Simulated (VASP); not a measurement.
# Si2SnGe (P-4m2) in VASP: single point with PBEsol

Aim: the single point of Si2SnGe with PBEsol.

Everything below comes from runs of VASP 6.6.1. Logs are shortened: lines on timing, memory, paths and dates and some standing lists are left out, and cuts for length are marked.

## 1. The cell of the first run

The structure is tetragonal, space group P-4m2 (No. 115). Conventional cell: a = 4.073 Å, b = 4.073 Å, c = 5.792 Å, α = 90.00°, β = 90.00°, γ = 90.00°. Si (site symmetry 2mm) has 2 Ge at 2.44 Å and 2 Sn at 2.56 Å within 3.2 Å. Sn (site symmetry -4m2) has 4 Si at 2.56 Å within 3.4 Å. Ge (site symmetry -4m2) has 4 Si at 2.44 Å within 3.2 Å.

## 2. Single point, PBEsol

The input, INCAR:

```
  PREC = Accurate
  ENCUT = 520
  EDIFF = 1E-6
  ISMEAR = 0
  SIGMA = 0.01
  LREAL = False
  LASPH = True
  NELM = 60
  ALGO = Normal
  ISIF = 2
  LWAVE = False
  LCHARG = True
  GGA = PS
  LELF = True
  LVHAR = True
  NBANDS = 26
```

The input, KPOINTS:

```
regular mesh
0
Gamma
  10 10 6
```

The input, POSCAR:

```
Si2SnGe
1.0
    4.0734285733      0.0000000000      0.0000000000
    0.0000000000      4.0734285733      0.0000000000
    0.0000000000      0.0000000000      5.7916448244
Si Sn Ge
2 1 1
Direct
    0.5000000000      0.0000000000      0.7687002924
    0.0000000000      0.5000000000      0.2312997076
    0.0000000000      0.0000000000      0.5000000000
    0.5000000000      0.5000000000      0.0000000000
```

Potentials or basis: VASP PAW PBE potentials, release 64 (Si, Sn_d, Ge_d).

Started as:

```
> cat potpaw_PBE.64/Si/POTCAR potpaw_PBE.64/Sn_d/POTCAR potpaw_PBE.64/Ge_d/POTCAR > POTCAR
> mpirun -np 1 vasp_std > vasp.out
```

OUTCAR:

```text
PREC = Accurate
   ENCUT = 520
   EDIFF = 1E-6
   ISMEAR = 0
   LREAL = False
   LASPH = True
   NELM = 60
   ISIF = 2
   GGA = PS

 ion  position               nearest neighbor table
   1  0.500  0.000  0.769-   4 2.44   4 2.44   3 2.56   3 2.56
   2  0.000  0.500  0.231-   4 2.44   4 2.44   3 2.56   3 2.56
   3  0.000  0.000  0.500-   1 2.56   2 2.56   2 2.56   1 2.56
   4  0.500  0.500  0.000-   1 2.44   2 2.44   1 2.44   2 2.44

  LATTYP: Found a simple tetragonal cell.
 ALAT       =     4.0734285733
 C/A-ratio  =     1.4218108211

  Lattice vectors:

 A1 = (   4.0734285733,   0.0000000000,   0.0000000000)
 A2 = (   0.0000000000,   4.0734285733,   0.0000000000)
 A3 = (   0.0000000000,   0.0000000000,   5.7916448244)

Analysis of symmetry for initial positions (statically):
=====================================================================
 Subroutine PRICEL returns:
 Original cell was already a primitive cell.

 Routine SETGRP: Setting up the symmetry group for a
 simple tetragonal supercell.

 Subroutine GETGRP returns: Found  8 space group operations
 (whereof  8 operations were pure point group operations)
 out of a pool of 16 trial point group operations.

The static configuration has the point symmetry D_2d.

Analysis of symmetry for dynamics (positions and initial velocities):
=====================================================================
 Subroutine PRICEL returns:
 Original cell was already a primitive cell.

 Routine SETGRP: Setting up the symmetry group for a
 simple tetragonal supercell.

 Subroutine GETGRP returns: Found  8 space group operations
 (whereof  8 operations were pure point group operations)
 out of a pool of 16 trial point group operations.

The dynamic configuration has the point symmetry D_2d.

 Subroutine INISYM returns: Found  8 space group operations
 (whereof  8 operations are pure point group operations),
 and found     1 'primitive' translations

----------------------------------------------------------------------------------------

                                     Primitive cell

  volume of cell :      96.0997

  direct lattice vectors                    reciprocal lattice vectors
     4.073428573  0.000000000  0.000000000     0.245493442  0.000000000  0.000000000
     0.000000000  4.073428573  0.000000000     0.000000000  0.245493442  0.000000000
     0.000000000  0.000000000  5.791644824     0.000000000  0.000000000  0.172662522

  length of vectors
     4.073428573  4.073428573  5.791644824     0.245493442  0.245493442  0.172662522

  position of ions in fractional coordinates (direct lattice)
     0.500000000  0.000000000  0.768700292
     0.000000000  0.500000000  0.231299708
     0.000000000  0.000000000  0.500000000
     0.500000000  0.500000000  0.000000000

  ion indices of the primitive-cell ions
   primitive index   ion index
                 1           1
                 2           2
                 3           3
                 4           4

----------------------------------------------------------------------------------------

 KPOINTS: regular mesh

Automatic generation of k-mesh.
 Grid dimensions read from file:
 generate k-points for:   10   10    6

 Generating k-lattice:

  Cartesian coordinates                     Fractional coordinates (reciprocal lattice)
     0.024549344  0.000000000  0.000000000     0.100000000  0.000000000  0.000000000
     0.000000000  0.024549344  0.000000000     0.000000000  0.100000000  0.000000000
     0.000000000  0.000000000  0.028777087     0.000000000  0.000000000  0.166666667

  Length of vectors
     0.024549344  0.024549344  0.028777087

  Shift w.r.t. Gamma in fractional coordinates (k-lattice)
     0.000000000  0.000000000  0.000000000

 Subroutine IBZKPT returns following result:
 ===========================================

 Found     84 irreducible k-points:

 Following reciprocal coordinates:
            Coordinates               Weight
  0.000000  0.000000  0.000000      1.000000
  0.100000  0.000000  0.000000      4.000000
  0.200000  0.000000  0.000000      4.000000
  0.300000  0.000000  0.000000      4.000000
  0.400000  0.000000  0.000000      4.000000
  0.500000  0.000000  0.000000      2.000000
[... 16 lines left out ...]
  0.100000  0.000000  0.166667      8.000000
  0.200000  0.000000  0.166667      8.000000
 [... further k-points ...]
   k-points           NKPTS =     84   k-points in BZ     NKDIM =     84   number of bands    NBANDS=     26
   number of dos      NEDOS =    301   number of ions     NIONS =      4
   total plane-waves  NPLWV =  43200
   dimension x,y,z NGX =    30 NGY =   30 NGZ =   48
   dimension x,y,z NGXF=    60 NGYF=   60 NGZF=   96
   ions per type =               2   1   1
   NGX,Y,Z   is equivalent  to a cutoff of  12.24, 12.24, 13.78 a.u.
   NGXF,Y,Z  is equivalent  to a cutoff of  24.49, 24.49, 27.56 a.u.
 SYSTEM =  unknown system
   PREC   = accura    normal or accurate (medium, high low for compatibility)
   ISTART =      0    job   : 0-new  1-cont  2-samecut
   ICHARG =      2    charge: 1-file 2-atom 10-const
   ISPIN  =      1    spin polarized calculation?
   LNONCOLLINEAR =      F non collinear calculations
   LSORBIT =      F    spin-orbit coupling
   LASPH  =      T    aspherical Exc in radial PAW
   ENCUT  =  520.0 eV  38.22 Ry    6.18 a.u.   7.57  7.57 10.77*2*pi/ulx,y,z
   NELM   =     60;   NELMIN=  2; NELMDL= -5     # of ELM steps
   EDIFF  = 0.1E-05   stopping-criterion for ELM
   LREAL  =      F    real-space projection
   EDIFFG = 0.1E-04   stopping-criterion for IOM
   NSW    =      0    number of steps for IOM
   IBRION =     -1    ionic relax: 0-MD 1-quasi-New 2-CG
   NFREE  =      0    steps in history (QN), initial steepest desc. (CG)
   ISIF   =      2    stress and relaxation
   ISYM   =      2    0-nonsym 1-usesym 2-fastsym
   POTIM  = 0.5000    time-step for ionic-motion
   TEBEG  =    0.0;   TEEND  =   0.0 temperature during run
   PSTRESS=    0.0 pullay stress
   NELECT =      36.0000    total number of electrons
   NUPDOWN=      -1.0000    fix difference up-down
   EMIN   =  10.00;   EMAX   =-10.00  energy-range for DOS
   EFERMI =   0.00;   METHOD = LEGACY
   ISMEAR =     0;   SIGMA  =   0.01  broadening in eV -4-tet -1-fermi 0-gaus
   EFERMI_NEDOS =   21; number of points for ismear=-14 and -15
   IALGO  =     38    algorithm
   IMIX   =      4    mixing-type and parameters
     AMIX     =   0.40;   BMIX     =  1.00
     AMIX_MAG =   1.60;   BMIX_MAG =  1.00
  volume/ion in A,a.u.               =      24.02       162.13
  Fermi-wavevector in a.u.,A,eV,Ry     =   1.180144  2.230149 18.949372  1.392740
  Thomas-Fermi vector in A             =   2.316442
   LORBIT       =      0    0 simple, 1 ext, 2 COOP (PROOUT), +10 PAW based schemes
   GGA     = PS    functional components
   LHFCALC =     F    Hartree Fock is set to
   AEXX    =    0.0000 exact exchange contribution
   IVDW    =     0    specifies the selected vdW correction
   LEPSILON=     F    determine dielectric tensor
   LRPA    =     F    only Hartree local field effects (RPA)
 non-spin polarized calculation
 Gauss-broadening in eV      SIGMA  =   0.01
  energy-cutoff  :      520.00
  volume of cell :       96.10
 maximum number of plane-waves:      2608
   NGX = 15   NGY = 15   NGZ = 21

 number of electron      35.9999994 magnetization

 Free energy of the ion-electron system (eV)
  ---------------------------------------------------
  ext. energy  EPLUGINS =         0.00000000
  ---------------------------------------------------
  free energy    TOTEN  =       -20.21689101 eV

  energy without entropy =      -20.21689101  energy(sigma->0) =      -20.21689101

 E-fermi :   5.7371     XC(G=0):  -9.5886

 val. band max:        5.6758499220   @ k =   0.0000   0.0000   0.0000
 cond. band min:       5.7964184913   @ k =   0.5000   0.0000   0.5000
 fundamental gap:      0.1205685693
 Fermi energy:         5.7370574165

 k-point     1 :       0.0000    0.0000    0.0000
  band No.  band energies     occupation
      1     -18.9309      2.00000
      2     -18.9270      2.00000
      3     -18.9270      2.00000
      4     -18.9120      2.00000
      5     -18.8998      2.00000
      6     -15.6056      2.00000
[... 18 lines left out ...]
     25      11.9068      0.00000
     26      13.6511      0.00000

 k-point     2 :       0.1000    0.0000    0.0000
  band No.  band energies     occupation
      1     -18.9305      2.00000
      2     -18.9272      2.00000
      3     -18.9270      2.00000
      4     -18.9118      2.00000
      5     -18.9000      2.00000
      6     -15.6034      2.00000
[... 18 lines left out ...]
     25      12.2993      0.00000
     26      13.1060      0.00000

 k-point     3 :       0.2000    0.0000    0.0000
  band No.  band energies     occupation
      1     -18.9295      2.00000
      2     -18.9275      2.00000
      3     -18.9269      2.00000
      4     -18.9113      2.00000
      5     -18.9003      2.00000
      6     -15.5978      2.00000
[... 18 lines left out ...]
     25      12.3201      0.00000
     26      12.8140      0.00000

 k-point     4 :       0.3000    0.0000    0.0000
  band No.  band energies     occupation
      1     -18.9291      2.00000
      2     -18.9272      2.00000
      3     -18.9269      2.00000
      4     -18.9107      2.00000
      5     -18.9007      2.00000
      6     -15.5913      2.00000
[... 18 lines left out ...]
     25      11.7013      0.00000
     26      12.1603      0.00000
[... 496 lines left out ...]
      1     -18.9309      2.00000
      2     -18.9270      2.00000
      3     -18.9270      2.00000
      4     -18.9120      2.00000
      5     -18.8998      2.00000
      6     -15.6057      2.00000
[... 18 lines left out ...]
     25      12.4014      0.00000
     26      12.6752      0.00000

 k-point    23 :       0.1000    0.0000    0.1667
  band No.  band energies     occupation
      1     -18.9305      2.00000
      2     -18.9272      2.00000
      3     -18.9270      2.00000
      4     -18.9118      2.00000
      5     -18.9000      2.00000
      6     -15.6034      2.00000
[... 18 lines left out ...]
     25      12.6019      0.00000
     26      12.7864      0.00000

 k-point    24 :       0.2000    0.0000    0.1667
  band No.  band energies     occupation
      1     -18.9295      2.00000
      2     -18.9275      2.00000
      3     -18.9269      2.00000
      4     -18.9113      2.00000
      5     -18.9003      2.00000
      6     -15.5978      2.00000
[... 18 lines left out ...]
     25      11.9126      0.00000
     26      12.1445      0.00000

 [... further k-points ...]
[... 5 lines left out ...]
  --------------------------------------------------------------------------------------
  -------------------------------------------------------------------------------------
  Total       -0.0413859     -0.0413859     -0.0414040      0.0000000      0.0000000      0.0000000
  in kB       -0.6899869     -0.6899869     -0.6902879      0.0000000      0.0000000      0.0000000
  external PRESSURE =      -0.6900873 kB  Pullay stress =       0.0000000 kB

 VOLUME and BASIS-vectors are now :
 -----------------------------------------------------------------------------
  energy-cutoff  :      520.00
  volume of cell :       96.10
      direct lattice vectors                 reciprocal lattice vectors
     4.073428573  0.000000000  0.000000000     0.245493442  0.000000000  0.000000000
     0.000000000  4.073428573  0.000000000     0.000000000  0.245493442  0.000000000
     0.000000000  0.000000000  5.791644824     0.000000000  0.000000000  0.172662522

 POSITION                                       TOTAL-FORCE (eV/Angst)
 -----------------------------------------------------------------------------------
      2.03671      0.00000      4.45204         0.000000      0.000000     -0.002484
      0.00000      2.03671      1.33961         0.000000      0.000000      0.002484
      0.00000      0.00000      2.89582        -0.000000      0.000000      0.000000
      2.03671      2.03671      0.00000         0.000000     -0.000000      0.000000
 -----------------------------------------------------------------------------------
    total drift:                                0.000000      0.000000     -0.000000

  FREE ENERGIE OF THE ION-ELECTRON SYSTEM (eV)
  ---------------------------------------------------
  free  energy   TOTEN  =       -20.2168910095 eV

  energy  without entropy=      -20.2168910095  energy(sigma->0) =      -20.21689101
```

Wall time 6.1 min (1 thread of AMD EPYC 7R13, shared host); peak memory 0.31 GiB.

What came out:

```yaml
Free_energy: -20.2169 eV
Pressure: -0.1 GPa
Band_gap_on_the_k_mesh: 0.12 eV, indirect (least direct gap 0.17 eV)
```

Forces in eV/Å, atoms in the order of the input:
```
Si   0.000  0.000 -0.002
Si   0.000  0.000  0.002
Sn   0.000  0.000  0.000
Ge   0.000  0.000  0.000
```

Caveat: the PAW data sets were made with another functional, which shifts forces and pressure a little; spin-orbit coupling is left out, which moves the levels of the heavy elements. A k mesh can miss the band edges.
